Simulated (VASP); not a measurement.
# SiC (R3m) in VASP: notebook, part 2 of 2

VASP 6.6.1.

## (5) Single point, r2SCAN (atom 1 (Si) moved -0.160 Å towards its neighbour atom 5 (C) at 1.886 Å)

Contents of POSCAR:

```
SiC
1.0
    4.3562899640      0.0000000000      0.0000000000
    0.0000000000     -4.3562899640      0.0000000000
    0.0000000000      0.0000000000     -4.3562899640
Si C
4 4
Direct
    0.0212052099      0.0212052099      0.0212052099
    0.5000000000      0.5000000000      0.0000000000
    0.5000000000      0.0000000000      0.5000000000
    0.0000000000      0.5000000000      0.5000000000
    0.7500000000      0.7500000000      0.7500000000
    0.2500000000      0.2500000000      0.7500000000
    0.2500000000      0.7500000000      0.2500000000
    0.7500000000      0.2500000000      0.2500000000
```

Contents of INCAR.step1:

```
  PREC = Accurate
  ENCUT = 520
  ISMEAR = 0
  SIGMA = 0.05
  LREAL = False
  LASPH = True
  NELM = 80
  NBANDS = 26
  GGA = PE
  ALGO = Normal
  EDIFF = 1E-4
  LWAVE = True
  LCHARG = False
```

Contents of INCAR.step2:

```
  PREC = Accurate
  ENCUT = 520
  EDIFF = 1E-6
  ISMEAR = 0
  SIGMA = 0.05
  LREAL = False
  LASPH = True
  NELM = 80
  ALGO = Normal
  ISIF = 2
  LWAVE = False
  LCHARG = True
  METAGGA = R2SCAN
  LMIXTAU = True
  LELF = True
  LVHAR = True
  NBANDS = 26
  ISTART = 1
```

Contents of KPOINTS:

```
Automatic mesh
0
Gamma
  6 6 6
```

Potentials or basis: VASP PAW PBE potentials, release 64 (Si, C).

On the command line:

```
$ cat potpaw_PBE.64/Si/POTCAR potpaw_PBE.64/C/POTCAR > POTCAR
$ cp INCAR.step1 INCAR
$ mpirun -np 1 vasp_std > vasp.out
$ cp INCAR.step2 INCAR
$ mpirun -np 1 vasp_std > vasp.out
```

OUTCAR:

```text
PREC = Accurate
   ENCUT = 520
   EDIFF = 1E-6
   ISMEAR = 0
   LREAL = False
   LASPH = True
   NELM = 80
   ISIF = 2
   METAGGA = R2SCAN
   ISTART = 1

 ion  position               nearest neighbor table
   1  0.021  0.021  0.021-   6 1.84   7 1.84   8 1.84   5 2.05   3 2.95   4 2.95   2 2.95   3 3.08
                             4 3.08   2 3.08   4 3.08   2 3.08   3 3.08
   2  0.500  0.500  0.000-   5 1.89   6 1.89   7 1.89   8 1.89   1 2.95   3 3.08   4 3.08   3 3.08
                             4 3.08   3 3.08   3 3.08   4 3.08   4 3.08   1 3.08   1 3.08
   3  0.500  0.000  0.500-   5 1.89   6 1.89   7 1.89   8 1.89   1 2.95   2 3.08   4 3.08   2 3.08
                             2 3.08   4 3.08   2 3.08   4 3.08   4 3.08   1 3.08   1 3.08
   4  0.000  0.500  0.500-   5 1.89   6 1.89   7 1.89   8 1.89   1 2.95   2 3.08   3 3.08   2 3.08
                             3 3.08   2 3.08   3 3.08   2 3.08   3 3.08   1 3.08   1 3.08
   5  0.750  0.750  0.750-   2 1.89   3 1.89   4 1.89   1 2.05
   6  0.250  0.250  0.750-   1 1.84   2 1.89   3 1.89   4 1.89
   7  0.250  0.750  0.250-   1 1.84   2 1.89   3 1.89   4 1.89
   8  0.750  0.250  0.250-   1 1.84   2 1.89   3 1.89   4 1.89

  LATTYP: Found a simple cubic cell.
 ALAT       =     4.3562899640

  Lattice vectors:

 A1 = (   4.3562899640,   0.0000000000,   0.0000000000)
 A2 = (   0.0000000000,  -4.3562899640,   0.0000000000)
 A3 = (   0.0000000000,   0.0000000000,  -4.3562899640)

Analysis of symmetry for initial positions (statically):
=====================================================================
 Subroutine PRICEL returns:
 Original cell was already a primitive cell.

 Routine SETGRP: Setting up the symmetry group for a
 simple cubic supercell.

 Subroutine GETGRP returns: Found  6 space group operations
 (whereof  6 operations were pure point group operations)
 out of a pool of 48 trial point group operations.

The static configuration has the point symmetry C_3v.

Analysis of symmetry for dynamics (positions and initial velocities):
=====================================================================
 Subroutine PRICEL returns:
 Original cell was already a primitive cell.
[... 148 lines left out ...]
   IVDW    =     0    specifies the selected vdW correction
   LEPSILON=     F    determine dielectric tensor
   LRPA    =     F    only Hartree local field effects (RPA)
 non-spin polarized calculation
 Gauss-broadening in eV      SIGMA  =   0.05
  energy-cutoff  :      520.00
  volume of cell :       82.67
 maximum number of plane-waves:      2272
   NGX = 17   NGY = 17   NGZ = 17

 number of electron      32.0000007 magnetization

 Free energy of the ion-electron system (eV)
  ---------------------------------------------------
  ext. energy  EPLUGINS =         0.00000000
  ---------------------------------------------------
  free energy    TOTEN  =       -77.01237543 eV

  energy without entropy =      -77.01237543  energy(sigma->0) =      -77.01237543

 E-fermi :   8.5657     XC(G=0): -11.9397

 val. band max:        8.2791624327   @ k =   0.0000   0.0000   0.0000
 cond. band min:       9.1449968918   @ k =   0.0000   0.0000   0.0000
 fundamental gap:      0.8658344590
 Fermi energy:         8.5656920891

 k-point     1 :       0.0000    0.0000    0.0000
  band No.  band energies     occupation
      1      -8.2301      2.00000
      2      -3.2804      2.00000
      3      -3.2804      2.00000
      4      -2.8115      2.00000
      5      -0.0915      2.00000
      6      -0.0915      2.00000
[... 685 lines left out ...]
     25      17.3746      0.00000
     26      17.6476      0.00000

 [... further k-points ...]

------------------------ aborting loop because EDIFF is reached ----------------------------------------

  FORCE on cell =-STRESS in cart. coord.  units (eV):
  Direction    XX          YY          ZZ          XY          YZ          ZX
  --------------------------------------------------------------------------------------
  -------------------------------------------------------------------------------------
  Total        0.2829953      0.2829953      0.2829953      0.4078095     -0.4078095      0.4078095
  in kB        5.4845299      5.4845299      5.4845299      7.9034658     -7.9034658      7.9034658
  external PRESSURE =       5.4845299 kB  Pullay stress =       0.0000000 kB

 VOLUME and BASIS-vectors are now :
 -----------------------------------------------------------------------------
  energy-cutoff  :      520.00
  volume of cell :       82.67
      direct lattice vectors                 reciprocal lattice vectors
     4.356289964  0.000000000  0.000000000     0.229553131  0.000000000  0.000000000
     0.000000000 -4.356289964  0.000000000     0.000000000 -0.229553131  0.000000000
     0.000000000  0.000000000 -4.356289964     0.000000000  0.000000000 -0.229553131

 POSITION                                       TOTAL-FORCE (eV/Angst)
 -----------------------------------------------------------------------------------
      0.09238     -0.09238     -0.09238        -2.003525      2.003525      2.003525
      2.17814     -2.17814      0.00000         0.545250     -0.545250      0.449098
      2.17814      0.00000     -2.17814         0.545250      0.449098     -0.545250
      0.00000     -2.17814     -2.17814        -0.449098     -0.545250     -0.545250
      3.26722     -3.26722     -3.26722         0.539246     -0.539246     -0.539246
      1.08907     -1.08907     -3.26722         0.448187     -0.448187      0.073496
      1.08907     -3.26722     -1.08907         0.448187      0.073496     -0.448187
      3.26722     -1.08907     -1.08907        -0.073496     -0.448187     -0.448187
 -----------------------------------------------------------------------------------
    total drift:                               -0.000040      0.000040      0.000040

  FREE ENERGIE OF THE ION-ELECTRON SYSTEM (eV)
  ---------------------------------------------------
  free  energy   TOTEN  =       -77.0123754287 eV

  energy  without entropy=      -77.0123754287  energy(sigma->0) =      -77.01237543
```

OUTCAR.step1:

```text
PREC = Accurate
   ENCUT = 520
   ISMEAR = 0
   LREAL = False
   LASPH = True
[... 943 lines left out ...]
      3.26722     -3.26722     -3.26722         0.558573     -0.558573     -0.558573
      1.08907     -1.08907     -3.26722         0.436220     -0.436220      0.111148
      1.08907     -3.26722     -1.08907         0.436220      0.111148     -0.436220
      3.26722     -1.08907     -1.08907        -0.111148     -0.436220     -0.436220
 -----------------------------------------------------------------------------------
    total drift:                               -0.000593      0.000593      0.000593

  FREE ENERGIE OF THE ION-ELECTRON SYSTEM (eV)
  ---------------------------------------------------
  free  energy   TOTEN  =       -59.9438314096 eV

  energy  without entropy=      -59.9438314096  energy(sigma->0) =      -59.94383141
```

OSZICAR.step1:

```text
N       E                     dE             d eps       ncg     rms          rms(c)
DAV:   1     0.752479492020E+02    0.75248E+02   -0.14439E+04  1664   0.110E+03
DAV:   2    -0.603967636346E+02   -0.13564E+03   -0.12607E+03  2200   0.196E+02
DAV:   3    -0.673485739057E+02   -0.69518E+01   -0.68978E+01  2226   0.412E+01
DAV:   4    -0.674328764437E+02   -0.84303E-01   -0.84208E-01  2060   0.539E+00
DAV:   5    -0.674342758891E+02   -0.13994E-02   -0.13989E-02  2184   0.660E-01    0.177E+01
DAV:   6    -0.601399334860E+02    0.72943E+01   -0.19703E+01  2078   0.194E+01    0.800E+00
DAV:   7    -0.599777754625E+02    0.16216E+00   -0.20687E+00  2162   0.646E+00    0.350E+00
DAV:   8    -0.599458698121E+02    0.31906E-01   -0.11234E-01  1998   0.163E+00    0.863E-01
DAV:   9    -0.599433409856E+02    0.25288E-02   -0.16589E-02  2134   0.666E-01    0.176E-01
DAV:  10    -0.599437481345E+02   -0.40715E-03   -0.15096E-03  2106   0.197E-01    0.866E-02
DAV:  11    -0.599438314096E+02   -0.83275E-04   -0.15978E-04  1446   0.804E-02
   1 F= -.59943831E+02 E0= -.59943831E+02  d E =-.196597E-12
```

Wall time 67 s (1 thread of Intel Xeon 6975P-C (Granite Rapids), shared host); peak memory 0.2 GiB.

Results:

| Property | Result |
| --- | --- |
| Free energy | -77.0124 eV |
| Pressure | 0.5 GPa |
| Largest force | 3.470 eV/Å |
| Band gap on the k mesh | 0.87 eV |

Forces on the atoms (eV/Å):
```
Si  -2.004  2.004  2.004
Si   0.545 -0.545  0.449
Si   0.545  0.449 -0.545
Si  -0.449 -0.545 -0.545
C    0.539 -0.539 -0.539
C    0.448 -0.448  0.073
C    0.448  0.073 -0.448
C   -0.073 -0.448 -0.448
```

Levels at points of the mesh, in eV from the valence-band top:
```csv
k point,band 14,band 15,band 16,band 17,band 18,band 19
"(0.00, 0.00, 0.00)",-0.38,-0.38,0.00,0.87,1.69,1.69
"(0.50, 0.00, 0.00)",-2.47,-2.15,-1.92,3.98,4.37,5.29
"(0.50, 0.50, 0.00)",-1.57,-1.40,-1.16,5.36,5.72,5.78
"(0.50, 0.50, 0.50)",-1.21,-1.21,-0.71,5.62,5.62,5.64
```

Caveat: the cell differs from its parent crystal (atom 1 (Si) moved -0.160 Å towards its neighbour atom 5 (C) at 1.886 Å); the PAW data sets were made with another functional, which shifts forces and pressure a little.

## (6) The runs side by side

| cell | gap on the mesh (eV) | pressure (GPa) | largest force (eV/Å) |
| --- | --- | --- | --- |
| as given, atomic positions A | 0.61 | 0.9 | 4.14 |
| as given, atomic positions B | 1.36 | 0.9 | 5.25 |
| as given, atomic positions C | 1.27 | 1.6 | 6.99 |
| as given, atomic positions D | 0.87 | 0.5 | 3.47 |

Alike in all rows: task single point; level r2SCAN; potentials or basis VASP PAW PBE potentials, release 64 (Si, C); no spin polarisation; k mesh 6 × 6 × 6; cutoff (eV) 520; smearing gaussian 0.05 eV.

Caveats: the PAW data sets were made with another functional, which shifts forces and pressure a little; semilocal functionals underestimate gaps, and a narrow one can read as zero (at least some runs).

Total energies depend on the potentials used, so only differences within one code and one set of settings carry meaning.
